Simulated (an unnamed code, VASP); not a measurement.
# CdGe3 in VASP and in the unnamed code

```xyz
4
Lattice="-2.0538 2.0538 4.5878 2.0538 -2.0538 4.5878 2.0538 2.0538 -4.5878" Properties=species:S:1:pos:R:3 pbc="T T T"
Cd    0.0000    0.0000    0.0000
Ge    0.0000    0.0000    4.5878
Ge    2.0538    0.0000    2.2939
Ge    0.0000    2.0538    2.2939
```

Alike in both runs: task relaxation of cell and atoms; functional PBE; k mesh 6 × 6 × 6; occupations gaussian, width 0.1 eV; no spin polarisation.

|  | VASP | unnamed code |
| --- | --- | --- |
| version | VASP 6.6.1 | unnamed code |
| potentials or method | VASP PAW PBE potentials, release 64 (Cd, Ge_d) | scalar-relativistic, plane waves, PAW |
| plane-wave cutoff (eV) | 600 | 420 |
| valence electrons in the cell | 54 | 62 |

The unnamed code gave:

| Property | Result |
| --- | --- |
| gap on the k mesh at the Fermi level, each at its own relaxed structure (eV) | none |
| relaxed volume (Å³/atom) | 20.55 |
| relaxed length of the cell vector where the two differ most in proportion (Å) | 5.428 |

Problem. Which values does VASP return?

Solution. gap on the k mesh at the Fermi level, each at its own relaxed structure (eV): none; relaxed volume (Å³/atom): 20.71; relaxed length of the cell vector where the two differ most in proportion (Å): 5.432.

A gap of «none» marks a metal or a gap that the smearing closes. VASP's potentials hold 54 valence electrons a cell and the unnamed code's 62, so a difference there can come from the potentials and not from the codes.

The k mesh is coarse, so the values compare programs but aren't converged.
